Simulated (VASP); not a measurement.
# InGa3As4 (Pmm2) in VASP: settings compared

The runs below take InGa3As4 through single point, with PBE, r2SCAN.

Program: VASP 6.6.1. These are calculated values, not measurements. Logs are shortened: lines on timing, memory, paths and dates and some standing lists are left out, and cuts for length are marked.

### 1 The cell of the first run

Symmetry: Pmm2, No. 25, orthorhombic system. The conventional cell has a = 4.052 Å, b = 8.121 Å, c = 5.740 Å, α = 90.00°, β = 90.00°, γ = 90.00°. Ga (site symmetry m) has 4 As at 2.45 to 2.46 Å within 3.2 Å. Ga (site symmetry mm2) has 4 As at 2.43 to 2.46 Å within 3.2 Å. As (site symmetry m) has 3 Ga at 2.43 to 2.45 Å and 1 In at 2.60 Å within 3.2 Å. Within 3.2 Å of As (site symmetry mm2) lie 4 Ga at 2.46 Å. As (site symmetry mm2) has 2 Ga at 2.45 Å and 2 In at 2.58 Å within 3.2 Å. In (site symmetry mm2) has 4 As at 2.58 to 2.60 Å within 3.4 Å.

### 2 Single point, PBE (volume changed by -6%)

Input file INCAR:

```
SYSTEM = InGa3As4
PREC = Accurate
ENCUT = 520
EDIFF = 1E-6
ISMEAR = -1
SIGMA = 0.02
LREAL = .False.
LASPH = .True.
NELM = 60
ALGO = Normal
ISIF = 2
LWAVE = .False.
LCHARG = .False.
GGA = PE
NBANDS = 46
```

Input file KPOINTS:

```
regular mesh
0
Gamma
  6 4 4
  0 0 0
```

Input file POSCAR:

```
InGa3As4
1.0
    4.0520394359      0.0000000000      0.0000000000
    0.0000000000      8.1212327713      0.0000000000
    0.0000000000      0.0000000000      5.7397648635
Ga As In
3 4 1
Direct
    0.0000000000      0.7580414007     -0.0002489526
    0.5000000000      0.0000000000      0.4980044470
    0.0000000000      0.2419585993     -0.0002489526
    0.5000000000      0.7623847093      0.2406404709
    0.0000000000      0.0000000000      0.7416947380
    0.5000000000      0.2376152907      0.2406404709
    0.0000000000      0.5000000000      0.7791784276
    0.5000000000      0.5000000000      0.5003393506
```

Potentials or basis: VASP PAW PBE potentials, release 64 (Ga_d, As, In_d).

Started as:

```
cat potpaw_PBE.64/Ga_d/POTCAR potpaw_PBE.64/As/POTCAR potpaw_PBE.64/In_d/POTCAR > POTCAR
mpirun -np 1 vasp_std > vasp.out
```

OUTCAR:

```text
SYSTEM = InGa3As4
   PREC = Accurate
   ENCUT = 520
   EDIFF = 1E-6
   ISMEAR = -1
   LREAL = .False.
   LASPH = .True.
   NELM = 60
   ISIF = 2
   GGA = PE

 ion  position               nearest neighbor table
   1  0.000  0.758  1.000-   7 2.45   4 2.45   4 2.45   5 2.46
   2  0.500  0.000  0.498-   4 2.43   6 2.43   5 2.46   5 2.46
   3  0.000  0.242  1.000-   7 2.45   6 2.45   6 2.45   5 2.46
   4  0.500  0.762  0.241-   2 2.43   1 2.45   1 2.45   8 2.60
   5  0.000  0.000  0.742-   1 2.46   3 2.46   2 2.46   2 2.46
   6  0.500  0.238  0.241-   2 2.43   3 2.45   3 2.45   8 2.60
   7  0.000  0.500  0.779-   1 2.45   3 2.45   8 2.58   8 2.58
   8  0.500  0.500  0.500-   7 2.58   7 2.58   4 2.60   6 2.60

  LATTYP: Found a simple orthorhombic cell.
 ALAT       =     4.0520394359
 B/A-ratio  =     1.4165125869
 C/A-ratio  =     2.0042333990

  Lattice vectors:

 A1 = (  -4.0520394359,   0.0000000000,   0.0000000000)
 A2 = (   0.0000000000,   0.0000000000,   5.7397648635)
 A3 = (   0.0000000000,   8.1212327713,   0.0000000000)

Analysis of symmetry for initial positions (statically):
=====================================================================
 Subroutine PRICEL returns:
 Original cell was already a primitive cell.

 Routine SETGRP: Setting up the symmetry group for a
 simple orthorhombic supercell.

 Subroutine GETGRP returns: Found  4 space group operations
 (whereof  4 operations were pure point group operations)
 out of a pool of  8 trial point group operations.

The static configuration has the point symmetry C_2v.

Analysis of symmetry for dynamics (positions and initial velocities):
=====================================================================
 Subroutine PRICEL returns:
 Original cell was already a primitive cell.

 Routine SETGRP: Setting up the symmetry group for a
 simple orthorhombic supercell.

 Subroutine GETGRP returns: Found  4 space group operations
 (whereof  4 operations were pure point group operations)
 out of a pool of  8 trial point group operations.

The dynamic configuration has the point symmetry C_2v.

 Subroutine INISYM returns: Found  4 space group operations
 (whereof  4 operations are pure point group operations),
 and found     1 'primitive' translations

----------------------------------------------------------------------------------------

[... 102 lines left out ...]
   ENCUT  =  520.0 eV  38.22 Ry    6.18 a.u.   7.53 15.10 10.67*2*pi/ulx,y,z
   NELM   =     60;   NELMIN=  2; NELMDL= -5     # of ELM steps
   EDIFF  = 0.1E-05   stopping-criterion for ELM
   LREAL  =      F    real-space projection
   EDIFFG = 0.1E-04   stopping-criterion for IOM
   NSW    =      0    number of steps for IOM
   IBRION =     -1    ionic relax: 0-MD 1-quasi-New 2-CG
   NFREE  =      0    steps in history (QN), initial steepest desc. (CG)
   ISIF   =      2    stress and relaxation
   ISYM   =      2    0-nonsym 1-usesym 2-fastsym
   POTIM  = 0.5000    time-step for ionic-motion
   TEBEG  =    0.0;   TEEND  =   0.0 temperature during run
   PSTRESS=    0.0 pullay stress
   NELECT =      72.0000    total number of electrons
   NUPDOWN=      -1.0000    fix difference up-down
   EMIN   =  10.00;   EMAX   =-10.00  energy-range for DOS
   EFERMI =   0.00;   METHOD = LEGACY
   ISMEAR =    -1;   SIGMA  =   0.02  broadening in eV -4-tet -1-fermi 0-gaus
   EFERMI_NEDOS =   21; number of points for ismear=-14 and -15
   IALGO  =     38    algorithm
   IMIX   =      4    mixing-type and parameters
     AMIX     =   0.40;   BMIX     =  1.00
     AMIX_MAG =   1.60;   BMIX_MAG =  1.00
  volume/ion in A,a.u.               =      23.61       159.33
  Fermi-wavevector in a.u.,A,eV,Ry     =   1.187014  2.243131 19.170632  1.409002
  Thomas-Fermi vector in A             =   2.323174
   LORBIT       =      0    0 simple, 1 ext, 2 COOP (PROOUT), +10 PAW based schemes
   GGA     = PE    functional components
   LHFCALC =     F    Hartree Fock is set to
   AEXX    =    0.0000 exact exchange contribution
   IVDW    =     0    specifies the selected vdW correction
   LEPSILON=     F    determine dielectric tensor
   LRPA    =     F    only Hartree local field effects (RPA)
 non-spin polarized calculation
  energy-cutoff  :      520.00
  volume of cell :      188.88
 maximum number of plane-waves:      5120
   NGX = 15   NGY = 31   NGZ = 21

 number of electron      72.0000056 magnetization

 Free energy of the ion-electron system (eV)
  ---------------------------------------------------
  ext. energy  EPLUGINS =         0.00000000
  ---------------------------------------------------
  free energy    TOTEN  =       -32.27329913 eV

  energy without entropy =      -32.27328407  energy(sigma->0) =      -32.27329160

 E-fermi :   4.3836     XC(G=0):  -9.4988

 val. band max:        4.2580880442   @ k =   0.0000   0.0000   0.0000
 cond. band min:       4.5038599597   @ k =   0.0000   0.0000   0.0000
 fundamental gap:      0.2457719155
 Fermi energy:         4.3835543396

 k-point     1 :       0.0000    0.0000    0.0000
  band No.  band energies     occupation
      1     -10.7227      2.00000
      2     -10.6931      2.00000
      3     -10.6840      2.00000
      4     -10.6288      2.00000
      5     -10.6274      2.00000
      6     -10.6191      2.00000
[... 1165 lines left out ...]
     45      10.1758      0.00000
     46      10.1893      0.00000

 [... further k-points ...]
[... 5 lines left out ...]
  --------------------------------------------------------------------------------------
  -------------------------------------------------------------------------------------
  Total        4.9097071      4.8900158      4.8775943      0.0000000      0.0000000      0.0000000
  in kB       41.6463016     41.4792717     41.3739067      0.0000000      0.0000000      0.0000000
  external PRESSURE =      41.4998267 kB  Pullay stress =       0.0000000 kB

 VOLUME and BASIS-vectors are now :
 -----------------------------------------------------------------------------
  energy-cutoff  :      520.00
  volume of cell :      188.88
      direct lattice vectors                 reciprocal lattice vectors
     4.052039436  0.000000000  0.000000000     0.246789306  0.000000000  0.000000000
     0.000000000  8.121232771  0.000000000     0.000000000  0.123134015  0.000000000
     0.000000000  0.000000000  5.739764863     0.000000000  0.000000000  0.174223165

 POSITION                                       TOTAL-FORCE (eV/Angst)
 -----------------------------------------------------------------------------------
      0.00000      6.15623      5.73834         0.000000      0.008464      0.002471
      2.02602      0.00000      2.85843         0.000000     -0.000000      0.062763
      0.00000      1.96500      5.73834         0.000000     -0.008464      0.002471
      2.02602      6.19150      1.38122        -0.000000      0.005270     -0.034487
      0.00000      0.00000      4.25715         0.000000     -0.000000     -0.031295
      2.02602      1.92973      1.38122         0.000000     -0.005270     -0.034487
      0.00000      4.06062      4.47230         0.000000     -0.000000      0.072728
      2.02602      4.06062      2.87183         0.000000     -0.000000     -0.040163
 -----------------------------------------------------------------------------------
    total drift:                                0.000000      0.000000      0.000421

  FREE ENERGIE OF THE ION-ELECTRON SYSTEM (eV)
  ---------------------------------------------------
  free  energy   TOTEN  =       -32.2732991276 eV

  energy  without entropy=      -32.2732840711  energy(sigma->0) =      -32.27329160
```

stdout:

```text
POSCAR found type information on POSCAR GaAsIn
 POSCAR found :  3 types and       8 ions
 scaLAPACK will be used
 LDA part: xc-table for (Slater+PW92), standard interpolation
 POSCAR, INCAR and KPOINTS ok, starting setup
 FFT: planning ... GRIDC
 FFT: planning ... GRID_SOFT
 FFT: planning ... GRID
 WAVECAR not read
 entering main loop
```

Wall time 3 min (1 thread of Intel Xeon 6975P-C (Granite Rapids), shared host); peak memory 0.46 GiB.

What came out:

```yaml
Free_energy: -32.2733 eV
Pressure: 4.1 GPa
Largest_force: 0.073 eV/Å
Band_gap_on_the_k_mesh: 0.25 eV, direct
```

Forces on the atoms (eV/Å):
```
Ga   0.000  0.008  0.002
Ga   0.000  0.000  0.063
Ga   0.000 -0.008  0.002
As   0.000  0.005 -0.034
As   0.000  0.000 -0.031
As   0.000 -0.005 -0.034
As   0.000  0.000  0.073
In   0.000  0.000 -0.040
```

Caveat: the cell differs from its parent crystal (volume changed by -6%); spin-orbit coupling is left out, which moves the levels of the heavy elements.

### 3 Single point, PBE

This run uses another cell than the first one, of 24.10 Å³/atom, 1.021 times its volume.

Input file INCAR:

```
  PREC = Accurate
  ENCUT = 520
  EDIFF = 1E-7
  ISMEAR = -1
  SIGMA = 0.02
  LREAL = F
  LASPH = T
  NELM = 100
  ALGO = Normal
  ISIF = 2
  LWAVE = F
  LCHARG = F
  GGA = PE
  NBANDS = 46
```

Input file KPOINTS:

```
regular mesh
0
Gamma
  6 4 4
```

Input file POSCAR:

```
InGa3As4
1.0
    4.0802416856      0.0000000000      0.0000000000
    0.0000000000      8.1749279954      0.0000000000
    0.0000000000      0.0000000000      5.7794251200
Ga As In
3 4 1
Direct
    0.0000000000      0.7582199642     -0.0001614312
    0.5000000000      0.0000000000      0.4980438961
    0.0000000000      0.2417800358     -0.0001614312
    0.5000000000      0.7627617284      0.2403125225
    0.0000000000      0.0000000000      0.7413020086
    0.5000000000      0.2372382716      0.2403125225
    0.0000000000      0.5000000000      0.7799366619
    0.5000000000      0.5000000000      0.5004152507
```

Potentials or basis: VASP PAW PBE potentials, release 64 (Ga_d, As, In_d).

Started as:

```
cat potpaw_PBE.64/Ga_d/POTCAR potpaw_PBE.64/As/POTCAR potpaw_PBE.64/In_d/POTCAR > POTCAR
mpirun -np 1 vasp_std > vasp.out
```

Wall time 3 min (1 thread of Intel Xeon 6975P-C (Granite Rapids), shared host); peak memory 0.47 GiB.

Results (log left out):

- Free energy: -32.3564 eV
- Pressure: 2.7 GPa
- Largest force: 0.039 eV/Å
- Band gap on the k mesh: 0.11 eV, direct

Forces in eV/Å, atoms in the order of the input:
```
Ga   0.000  0.009 -0.003
Ga   0.000  0.000  0.039
Ga   0.000 -0.009 -0.003
As   0.000 -0.028 -0.001
As   0.000  0.000 -0.009
As   0.000  0.028 -0.001
As   0.000  0.000  0.002
In   0.000  0.000 -0.024
```

Levels at points of the mesh, in eV from the valence-band top:
```tsv
k point	band 33	band 34	band 35	band 36	band 37	band 38	band 39	band 40
(0.00, 0.00, 0.00)	-1.05	-0.10	-0.05	0.00	0.11	1.39	1.66	2.34
(0.50, 0.00, 0.00)	-2.52	-2.49	-1.39	-1.03	1.42	1.47	1.61	1.81
(0.00, 0.50, 0.00)	-1.40	-1.24	-0.46	-0.12	1.66	1.84	1.86	2.61
(0.50, 0.50, 0.00)	-2.55	-2.49	-2.36	-2.12	2.29	2.66	2.70	2.71
(0.00, 0.00, 0.50)	-1.31	-1.14	-1.10	-0.77	0.77	0.92	1.95	2.06
(0.50, 0.00, 0.50)	-1.32	-1.14	-1.13	-0.95	0.72	1.02	4.20	4.28
(0.00, 0.50, 0.50)	-1.57	-1.55	-1.54	-0.87	1.90	1.92	2.05	2.48
(0.50, 0.50, 0.50)	-1.91	-1.89	-1.84	-1.84	2.72	2.78	2.85	2.99
```

Caveat: spin-orbit coupling is left out, which moves the levels of the heavy elements.

(Continued in part 2 of 2.)
